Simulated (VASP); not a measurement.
Set up this calculation in VASP 6.6.1, as the native input.

```
Task                   : single point
Functional             : PBEsol
Potentials or basis    : VASP PAW PBE potentials, release 64 (Ir)
Cutoff                 : 500 eV
k mesh                 : 20 × 20 × 20
Occupations            : gaussian, width 0.1 eV
Spin                   : no spin polarisation
Dipole correction      : no
Further INCAR settings : ALGO = Normal; EDIFF = 1e-06; NBANDS = 10
```

The structure of Ir lies in POSCAR:

```
Ir
1.0
   -1.5380992567      1.5380992567      1.5380992567
    1.5380992567     -1.5380992567      1.5380992567
    1.5380992567      1.5380992567     -1.5380992567
Ir
1
Direct
    0.0000000000      0.0000000000      0.0000000000
```

This isn't the form of Ir at room conditions, which is fcc.

The input as run:

INCAR

```
SYSTEM = Ir
ALGO = Normal
EDIFF = 1E-6
ENCUT = 500
GGA = PS
GGA_COMPAT = .FALSE.
ISIF = 2
ISMEAR = 0
LASPH = .TRUE.
LCHARG = .TRUE.
LELF = .TRUE.
LREAL = .FALSE.
LVHAR = .TRUE.
LWAVE = .FALSE.
NBANDS = 10
NELM = 120
PREC = Accurate
SIGMA = 0.1
```

KPOINTS

```
k-points
0
G
  20 20 20
  0 0 0
```

Potentials or basis: VASP PAW PBE potentials, release 64 (Ir).

Run with:

```sh
$ cat potpaw_PBE.64/Ir/POTCAR > POTCAR
$ mpirun -np 1 vasp_std > vasp.out
```

Results of the run:

```json
{
  "Pressure": "0.8 GPa",
  "Band gap on the k mesh": "zero (an odd number of electrons rules out a gap without spin polarisation)"
}
```

Caveat: the PAW data sets were made with another functional, which shifts forces and pressure a little; spin-orbit coupling is left out, which moves the levels of the heavy elements.

Wall time 21 s on 1 thread of Intel Xeon 8481C, on a shared host, peak memory 0.16 GiB.
